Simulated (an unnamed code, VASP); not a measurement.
# Si: VASP beside the unnamed code

```xyz
2
Lattice="-2.3079 2.3079 1.3909 2.3079 -2.3079 1.3909 2.3079 2.3079 -1.3909" Properties=species:S:1:pos:R:3 pbc="T T T"
Si    2.3079    0.0000    0.6955
Si    0.0000    0.0000    1.3909
```

Alike in both runs: task single point; functional LDA; k mesh 28 × 28 × 28; occupations gaussian, width 0.15 eV; no spin polarisation.

|  | VASP | unnamed code |
| --- | --- | --- |
| version | VASP 6.6.1 | unnamed code |
| potentials or method | VASP PAW LDA potentials, release 64 (Si) | scalar-relativistic, plane waves, PAW |
| plane-wave cutoff (eV) | 520 | 420 |
| valence electrons in the cell | 8 | 8 |

```tsv
	VASP	unnamed code	unnamed code less VASP
gap on the k mesh at the Fermi level (eV)	none	none	-
pressure (GPa)	2.1	2.0	-0.08
traceless stress, the component that is largest in VASP (GPa)	-5.44	-5.41	+0.035
```

LDA's correlation is that of Perdew and Zunger in VASP and of Perdew and Wang (1992) in the unnamed code. A gap of «none» marks a metal or a gap that the smearing closes.

Time and hardware:

- unnamed code: 46 s of wall time on 1 thread of an Intel Xeon at 2.5 GHz (Skylake/Cascade Lake), started by `dft run input.yaml --threads 1 --pin off --max-ram 2560MiB --backend cpu --events-out ev --progress --plain --runs-dir out`.

Each run was timed once on a host shared with other jobs, which can slow it. A time includes anything else that the run computed. The unnamed code was a development build. These times show the scale of the cost.
